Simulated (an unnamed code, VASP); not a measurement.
## One calculation of GaP4, two programs

INCAR

```
PREC = Accurate
ENCUT = 600
EDIFF = 1E-7
ISMEAR = 0
SIGMA = 0.1
LREAL = F
LASPH = T
NELM = 100
ALGO = Normal
ISIF = 3
LWAVE = F
LCHARG = F
GGA = PE
IBRION = 2
NSW = 90
EDIFFG = -0.04
```

KPOINTS

```
regular mesh
0
Gamma
  6 6 2
```

The input POSCAR:

```
GaP4
1.0
    3.9491925000      0.0000000000      0.0000000000
   -1.9745962500      3.4201010300      0.0000000000
    0.0000000000      0.0000000000      8.9037818800
Ga P
1 4
Direct
    0.0000000000      0.0000000000      0.5000000000
    0.3333333300      0.6666666700      0.0000000000
    0.6666666700      0.3333333300      0.0000000000
    0.3333333300      0.6666666700      0.5000000000
    0.6666666700      0.3333333300      0.5000000000
```

Input for the unnamed code:

```yaml
crystal:
  lattice:
    - [3.9491925, 0.0, 0.0]
    - [-1.97459625, 3.42010103, 0.0]
    - [0.0, 0.0, 8.90378188]
  atoms:
    - { symbol: Ga, position: [0.0, 0.0, 0.5] }
    - { symbol: P, position: [0.33333333, 0.66666667, 0.0] }
    - { symbol: P, position: [0.66666667, 0.33333333, 0.0] }
    - { symbol: P, position: [0.33333333, 0.66666667, 0.5] }
    - { symbol: P, position: [0.66666667, 0.33333333, 0.5] }
basis:
  ecutwfc: 420
kpoints:
  mp_grid: { grid: [6, 6, 2] }
hamiltonian:
  xc: pbe
scf:
  occupations: { method: gaussian, width: 0.1 }
  lower_state_search: "off"
output:
  forces: true
  stress: true
  eigenvalues: true
relax:
  adjacent_minimum: "off"
  f_tol: 0.04
  max_steps: 70
  cell: { stress_tol: 0.4 }
```

Alike in both runs: task relaxation of cell and atoms; functional PBE; k mesh 6 × 6 × 2; occupations gaussian, width 0.1 eV; no spin polarisation.

|  | VASP | unnamed code |
| --- | --- | --- |
| version | VASP 6.6.1 | unnamed code |
| potentials or method | VASP PAW PBE potentials, release 64 (Ga_d, P), cutoff 600 eV | scalar-relativistic, plane waves, PAW |
| valence electrons in the cell | 33 | 33 |

|  | VASP | unnamed code | unnamed code less VASP |
| --- | --- | --- | --- |
| gap on the k mesh at the Fermi level, each at its own relaxed structure (eV) | none | none | - |
| relaxed volume (Å³/atom) | 18.09 | 18.06 | -0.033 |
| relaxed cell length with the largest relative difference (Å) | 4.399 | 4.394 | -0.0048 |

A gap of «none» marks a metal or a gap that the smearing closes.

Noted on VASP's run: the volume moved by over 15 %.

Run times:

|  | unnamed code | VASP |
| --- | --- | --- |
| wall time | 40 s | not given |
| run on | 1 thread | 1 core |
| processor | Arm Neoverse V1 | Intel Xeon 6975P-C (Granite Rapids) |
| launch command | `dft run input.yaml --threads 1 --pin off --max-ram 2560MiB --backend cpu --events-out ev --progress --plain --runs-dir out` | `mpirun -np 1 vasp_std > vasp.out` |

Each run was timed once on a shared host, so it is rough. The unnamed code's time covers its whole relaxation, of 12 steps. The unnamed code was a development build. These times show the scale of the cost.
